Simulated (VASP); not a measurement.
# K9Na3S5 (a cell with a defect): single point with PBEsol

System: K9Na3S5 (a cell with a defect).

```
CELL_PARAMETERS angstrom
-7.53959 -4.35298 0.00000
-7.53959 4.35298 0.00000
-5.02639 0.00000 -7.11500
ATOMIC_POSITIONS crystal
K 0.57225 0.94751 0.26518
K 0.21506 0.57225 0.26518
K 0.94751 0.21506 0.26518
K 0.38583 0.76108 0.73482
K 0.11827 0.38583 0.73482
K 0.76108 0.11827 0.73482
K 0.35097 0.98236 0.00000
K 0.98236 0.66667 0.00000
K 0.66667 0.35097 0.00000
Na 0.85083 0.85083 0.44750
Na 0.48250 0.48250 0.55250
Na 0.16667 0.16667 0.50000
S 0.50880 0.16667 0.50000
S 0.16667 0.82453 0.50000
S 0.82453 0.50880 0.50000
S 0.33470 0.33470 0.99591
S 0.99864 0.99864 0.00409
```

```yaml
Program: VASP 6.6.1
Task: single point
Functional: PBEsol
Potentials_or_basis: VASP PAW PBE potentials, release 64 (K_sv, Na_pv, S)
Cutoff: 400 eV
k_mesh: 3 × 3 × 4
Occupations: gaussian, width 0.05 eV
Spin: no spin polarisation
```

- Largest force: 0.016 eV/Å

Forces on the atoms (eV/Å):
```
K    0.015 -0.004 -0.001
K   -0.011 -0.011 -0.001
K   -0.004  0.015 -0.001
K   -0.015 -0.004  0.001
K    0.004  0.015  0.001
K    0.011 -0.011  0.001
K    0.000 -0.015  0.000
K    0.013  0.007  0.000
K   -0.013  0.007  0.000
Na   0.000  0.000  0.007
Na   0.000  0.000 -0.007
Na   0.000  0.000  0.000
S   -0.003 -0.001  0.000
S    0.003 -0.001  0.000
S    0.000  0.003  0.000
S    0.000  0.000  0.012
S    0.000  0.000 -0.012
```

Levels at points of the mesh, in eV from the Fermi level:
```csv
k point,band 63,band 64,band 65,band 66,band 67,band 68
"(0.00, 0.00, 0.00)",-0.61,-0.61,-0.27,1.05,3.15,3.37
"(0.00, 0.00, 0.50)",-0.72,-0.65,-0.65,1.79,2.69,3.26
```

Wall time 23 min on 1 thread of Intel Xeon 8259CL, with other jobs on the host, peak memory 0.64 GiB.

Caveat: the cell carries a net charge on a neutralising background, which shifts energy and pressure; the cell is charged against a uniform background, so pressure and absolute levels hang on convention; the PAW data sets were made with another functional, which shifts forces and pressure a little.
